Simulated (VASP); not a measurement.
Runs of VASP 6.6.1 on Ca. The structure is that of space group Fm-3m (No. 225), or close to it. The cells are those of the table. 

```csv
cell,gap on the mesh (eV),pressure (GPa)
"a = 3.720 Å, angles 60.0°, 1 atom",none,4.1
"a = 3.400 Å, angles 60.0°, 1 atom",-,(a)
"a = 3.814 Å, angles 60.0°, 1 atom",none,(b)
"a = 3.868 Å, angles 60.0°, 1 atom",none,1.1
"a = 3.517 Å, angles 60.0°, 1 atom",-,10.1
```

Alike in all rows: task single point; level r2SCAN; potentials or basis VASP PAW PBE potentials, release 64 (Ca_sv); no spin polarisation; k mesh 18 × 18 × 18; cutoff (eV) 520; smearing fermi-dirac 0.08 eV.

**Question.** Estimate the missing entries.

**Answer.** (a) 15.1; (b) 2.1.

Caveats: the PAW data sets were made with another functional, which shifts forces and pressure a little; the cell stands under pressure (at least some runs).

A gap of «none» marks levels without a gap at the run's occupations.

Time and hardware: 5 timed runs behind this (r2SCAN single point) needed 2 to 2.8 min of wall time each (median 2.2 min), on one MPI rank of Intel Xeon 6975P-C (Granite Rapids). Launch command: `mpirun -np 1 vasp_std > vasp.out`. The hosts were shared with other jobs.
